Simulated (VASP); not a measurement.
# SiW (CsCl type) (Pm-3m) in VASP: single point with PBE

Aim: the single point of SiW (CsCl type) with PBE.

Everything below comes from runs of VASP 6.6.1. Logs are shortened: lines on timing, memory, paths and dates and some standing lists are left out, and cuts for length are marked.

**1. The cell of the first run**

The structure is cubic, space group Pm-3m (No. 221). The conventional cell has a = 3.057 Å, b = 3.057 Å, c = 3.057 Å, α = 90.00°, β = 90.00°, γ = 90.00°. W (site symmetry m-3m) has 8 Si at 2.65 Å and 6 W at 3.06 Å within 3.5 Å. Si (site symmetry m-3m) has 8 W at 2.65 Å and 6 Si at 3.06 Å within 3.5 Å.

**2. Single point, PBE**

INCAR

```
PREC = Accurate ; ENCUT = 500
EDIFF = 1E-6 ; ISMEAR = -1
SIGMA = 0.15 ; LREAL = False
LASPH = True ; NELM = 120
ALGO = Normal ; ISIF = 2
LWAVE = False ; LCHARG = False
GGA = PE ; NBANDS = 16
GGA_COMPAT = False
```

KPOINTS

```
Automatic mesh
0
Gamma
  11 11 11
```

POSCAR

```
SiW
1.0
    3.0570944066      0.0000000000      0.0000000000
    0.0000000000      3.0570944066      0.0000000000
    0.0000000000      0.0000000000      3.0570944066
W Si
1 1
Direct
    0.0000000000      0.0000000000      0.0000000000
    0.5000000000      0.5000000000      0.5000000000
```

Potentials or basis: VASP PAW PBE potentials, release 64 (W_sv, Si).

Launch:

```bash
> cat potpaw_PBE.64/W_sv/POTCAR potpaw_PBE.64/Si/POTCAR > POTCAR
> mpirun -np 1 vasp_std > vasp.out
```

OUTCAR:

```text
PREC = Accurate
   ENCUT = 500
   EDIFF = 1E-6
   ISMEAR = -1
   LREAL = False
   LASPH = True
   NELM = 120
   ISIF = 2
   GGA = PE

 ion  position               nearest neighbor table
   1  0.000  0.000  0.000-   2 2.65   2 2.65   2 2.65   2 2.65   2 2.65   2 2.65   2 2.65   2 2.65

   2  0.500  0.500  0.500-   1 2.65   1 2.65   1 2.65   1 2.65   1 2.65   1 2.65   1 2.65   1 2.65

  LATTYP: Found a simple cubic cell.
 ALAT       =     3.0570944066

  Lattice vectors:

 A1 = (   3.0570944066,   0.0000000000,   0.0000000000)
 A2 = (   0.0000000000,   3.0570944066,   0.0000000000)
 A3 = (   0.0000000000,   0.0000000000,   3.0570944066)

Analysis of symmetry for initial positions (statically):
=====================================================================
 Subroutine PRICEL returns:
 Original cell was already a primitive cell.

 Routine SETGRP: Setting up the symmetry group for a
 simple cubic supercell.

 Subroutine GETGRP returns: Found 48 space group operations
 (whereof 48 operations were pure point group operations)
 out of a pool of 48 trial point group operations.

The static configuration has the point symmetry O_h .

Analysis of symmetry for dynamics (positions and initial velocities):
=====================================================================
 Subroutine PRICEL returns:
 Original cell was already a primitive cell.

 Routine SETGRP: Setting up the symmetry group for a
 simple cubic supercell.

 Subroutine GETGRP returns: Found 48 space group operations
 (whereof 48 operations were pure point group operations)
 out of a pool of 48 trial point group operations.

The dynamic configuration has the point symmetry O_h .

 Subroutine INISYM returns: Found 48 space group operations
 (whereof 48 operations are pure point group operations),
 and found     1 'primitive' translations

----------------------------------------------------------------------------------------

                                     Primitive cell

  volume of cell :      28.5711

  direct lattice vectors                    reciprocal lattice vectors
     3.057094407  0.000000000  0.000000000     0.327107988  0.000000000  0.000000000
     0.000000000  3.057094407  0.000000000     0.000000000  0.327107988  0.000000000
     0.000000000  0.000000000  3.057094407     0.000000000  0.000000000  0.327107988

  length of vectors
     3.057094407  3.057094407  3.057094407     0.327107988  0.327107988  0.327107988

  position of ions in fractional coordinates (direct lattice)
     0.000000000  0.000000000  0.000000000
     0.500000000  0.500000000  0.500000000

  ion indices of the primitive-cell ions
   primitive index   ion index
                 1           1
                 2           2

----------------------------------------------------------------------------------------

 KPOINTS: Automatic mesh

Automatic generation of k-mesh.
 Grid dimensions read from file:
 generate k-points for:   11   11   11

 Generating k-lattice:

  Cartesian coordinates                     Fractional coordinates (reciprocal lattice)
     0.029737090  0.000000000  0.000000000     0.090909091  0.000000000  0.000000000
     0.000000000  0.029737090  0.000000000     0.000000000  0.090909091  0.000000000
     0.000000000  0.000000000  0.029737090     0.000000000  0.000000000  0.090909091

  Length of vectors
     0.029737090  0.029737090  0.029737090

  Shift w.r.t. Gamma in fractional coordinates (k-lattice)
     0.000000000  0.000000000  0.000000000

 Subroutine IBZKPT returns following result:
 ===========================================

 Found     56 irreducible k-points:

 Following reciprocal coordinates:
            Coordinates               Weight
  0.000000  0.000000  0.000000      1.000000
  0.090909  0.000000  0.000000      6.000000
  0.181818  0.000000  0.000000      6.000000
  0.272727  0.000000  0.000000      6.000000
  0.363636  0.000000  0.000000      6.000000
  0.454545  0.000000  0.000000      6.000000
[... 16 lines left out ...]
  0.181818  0.090909  0.090909     24.000000
  0.272727  0.090909  0.090909     24.000000
 [... further k-points ...]
   k-points           NKPTS =     56   k-points in BZ     NKDIM =     56   number of bands    NBANDS=     16
   number of dos      NEDOS =    301   number of ions     NIONS =      2
   total plane-waves  NPLWV =  13824
   dimension x,y,z NGX =    24 NGY =   24 NGZ =   24
   dimension x,y,z NGXF=    48 NGYF=   48 NGZF=   48
   ions per type =               1   1
   NGX,Y,Z   is equivalent  to a cutoff of  13.05, 13.05, 13.05 a.u.
   NGXF,Y,Z  is equivalent  to a cutoff of  26.10, 26.10, 26.10 a.u.
 SYSTEM =  unknown system
   PREC   = accura    normal or accurate (medium, high low for compatibility)
   ISTART =      0    job   : 0-new  1-cont  2-samecut
   ICHARG =      2    charge: 1-file 2-atom 10-const
   ISPIN  =      1    spin polarized calculation?
   LNONCOLLINEAR =      F non collinear calculations
   LSORBIT =      F    spin-orbit coupling
   LASPH  =      T    aspherical Exc in radial PAW
   ENCUT  =  500.0 eV  36.75 Ry    6.06 a.u.   5.57  5.57  5.57*2*pi/ulx,y,z
   NELM   =    120;   NELMIN=  2; NELMDL= -5     # of ELM steps
   EDIFF  = 0.1E-05   stopping-criterion for ELM
   LREAL  =      F    real-space projection
   EDIFFG = 0.1E-04   stopping-criterion for IOM
   NSW    =      0    number of steps for IOM
   IBRION =     -1    ionic relax: 0-MD 1-quasi-New 2-CG
   NFREE  =      0    steps in history (QN), initial steepest desc. (CG)
   ISIF   =      2    stress and relaxation
   ISYM   =      2    0-nonsym 1-usesym 2-fastsym
   POTIM  = 0.5000    time-step for ionic-motion
   TEBEG  =    0.0;   TEEND  =   0.0 temperature during run
   PSTRESS=    0.0 pullay stress
   NELECT =      18.0000    total number of electrons
   NUPDOWN=      -1.0000    fix difference up-down
   EMIN   =  10.00;   EMAX   =-10.00  energy-range for DOS
   EFERMI =   0.00;   METHOD = LEGACY
   ISMEAR =    -1;   SIGMA  =   0.15  broadening in eV -4-tet -1-fermi 0-gaus
   EFERMI_NEDOS =   21; number of points for ismear=-14 and -15
   IALGO  =     38    algorithm
   IMIX   =      4    mixing-type and parameters
     AMIX     =   0.40;   BMIX     =  1.00
     AMIX_MAG =   1.60;   BMIX_MAG =  1.00
  volume/ion in A,a.u.               =      14.29        96.40
  Fermi-wavevector in a.u.,A,eV,Ry     =   1.403428  2.652094 26.798174  1.969610
  Thomas-Fermi vector in A             =   2.526091
   LORBIT       =      0    0 simple, 1 ext, 2 COOP (PROOUT), +10 PAW based schemes
   GGA     = PE    functional components
   LHFCALC =     F    Hartree Fock is set to
   AEXX    =    0.0000 exact exchange contribution
   IVDW    =     0    specifies the selected vdW correction
   LEPSILON=     F    determine dielectric tensor
   LRPA    =     F    only Hartree local field effects (RPA)
 non-spin polarized calculation
  energy-cutoff  :      500.00
  volume of cell :       28.57
 maximum number of plane-waves:       739
 NGX is ok and might be reduce to    24

 number of electron      18.0000001 magnetization

 Free energy of the ion-electron system (eV)
  ---------------------------------------------------
  ext. energy  EPLUGINS =         0.00000000
  ---------------------------------------------------
  free energy    TOTEN  =       -18.18611426 eV

  energy without entropy =      -18.05197278  energy(sigma->0) =      -18.11904352

 E-fermi :  11.2283     XC(G=0): -12.7718

 val. band max:       11.1941030793   @ k =   0.1818   0.0000   0.0000
 cond. band min:      11.2295820925   @ k =   0.4545   0.4545   0.0909
 fundamental gap:      0.0354790131
 Fermi energy:        11.2282899643

 k-point     1 :       0.0000    0.0000    0.0000
  band No.  band energies     occupation
      1     -62.4287      2.00000
      2     -26.5419      2.00000
      3     -26.5419      2.00000
      4     -26.5419      2.00000
      5      -1.3461      2.00000
      6       7.5774      2.00000
[... 8 lines left out ...]
     15      21.8506      0.00000
     16      21.8506      0.00000

 k-point     2 :       0.0909    0.0000    0.0000
  band No.  band energies     occupation
      1     -62.4275      2.00000
      2     -26.5701      2.00000
      3     -26.5394      2.00000
      4     -26.5394      2.00000
      5      -1.1831      2.00000
      6       7.5429      2.00000
[... 8 lines left out ...]
     15      21.2095      0.00000
     16      22.3159      0.00000

 k-point     3 :       0.1818    0.0000    0.0000
  band No.  band energies     occupation
      1     -62.4243      2.00000
      2     -26.6450      2.00000
      3     -26.5327      2.00000
      4     -26.5327      2.00000
      5      -0.7062      2.00000
      6       7.2378      2.00000
[... 8 lines left out ...]
     15      21.0975      0.00000
     16      24.0100      0.00000

 k-point     4 :       0.2727    0.0000    0.0000
  band No.  band energies     occupation
      1     -62.4202      2.00000
      2     -26.7417      2.00000
      3     -26.5240      2.00000
      4     -26.5240      2.00000
      5       0.0520      2.00000
      6       6.3627      2.00000
[... 8 lines left out ...]
     15      21.3054      0.00000
     16      24.8105      0.00000
[... 324 lines left out ...]
 k-point    22 :       0.0909    0.0909    0.0909
  band No.  band energies     occupation
      1     -62.4251      2.00000
      2     -26.5679      2.00000
      3     -26.5634      2.00000
      4     -26.5634      2.00000
      5      -0.8646      2.00000
      6       7.6616      2.00000
[... 8 lines left out ...]
     15      21.5836      0.00000
     16      21.8326      0.00000

 k-point    23 :       0.1818    0.0909    0.0909
  band No.  band energies     occupation
      1     -62.4220      2.00000
      2     -26.6394      2.00000
      3     -26.5592      2.00000
      4     -26.5565      2.00000
      5      -0.4038      2.00000
      6       7.4128      2.00000
[... 8 lines left out ...]
     15      21.9851      0.00000
     16      23.6274      0.00000

 k-point    24 :       0.2727    0.0909    0.0909
  band No.  band energies     occupation
      1     -62.4179      2.00000
      2     -26.7353      2.00000
      3     -26.5500      2.00000
      4     -26.5475      2.00000
      5       0.3249      2.00000
      6       6.5228      2.00000
[... 8 lines left out ...]
     15      22.0328      0.00000
     16      23.5305      0.00000

 [... further k-points ...]

------------------------ aborting loop because EDIFF is reached ----------------------------------------

  FORCE on cell =-STRESS in cart. coord.  units (eV):
  Direction    XX          YY          ZZ          XY          YZ          ZX
  --------------------------------------------------------------------------------------
  -------------------------------------------------------------------------------------
  Total        0.1182827      0.1182827      0.1182827     -0.0000000      0.0000000     -0.0000000
  in kB        6.6329251      6.6329251      6.6329251     -0.0000000      0.0000000     -0.0000000
  external PRESSURE =       6.6329251 kB  Pullay stress =       0.0000000 kB

 VOLUME and BASIS-vectors are now :
 -----------------------------------------------------------------------------
  energy-cutoff  :      500.00
  volume of cell :       28.57
      direct lattice vectors                 reciprocal lattice vectors
     3.057094407  0.000000000  0.000000000     0.327107988  0.000000000  0.000000000
     0.000000000  3.057094407  0.000000000     0.000000000  0.327107988  0.000000000
     0.000000000  0.000000000  3.057094407     0.000000000  0.000000000  0.327107988

 POSITION                                       TOTAL-FORCE (eV/Angst)
 -----------------------------------------------------------------------------------
      0.00000      0.00000      0.00000         0.000000      0.000000      0.000000
      1.52855      1.52855      1.52855         0.000000      0.000000      0.000000
 -----------------------------------------------------------------------------------
    total drift:                                0.000000      0.000000      0.000000

  FREE ENERGIE OF THE ION-ELECTRON SYSTEM (eV)
  ---------------------------------------------------
  free  energy   TOTEN  =       -18.1861142627 eV

  energy  without entropy=      -18.0519727792  energy(sigma->0) =      -18.11904352
```

Wall time 17 s (1 thread of Intel Xeon 8481C, shared host); peak memory 0.15 GiB.

Results:

| Item | Value |
| --- | --- |
| Free energy | -18.1861 eV |
| Pressure | 0.7 GPa |
| Band gap on the k mesh | zero (bands 9 and 10 overlap by 2.91 eV) |

Caveat: spin-orbit coupling is left out, which moves the levels of the heavy elements.

The gap in the log of VASP goes by the Fermi energy; the results here count the filled bands.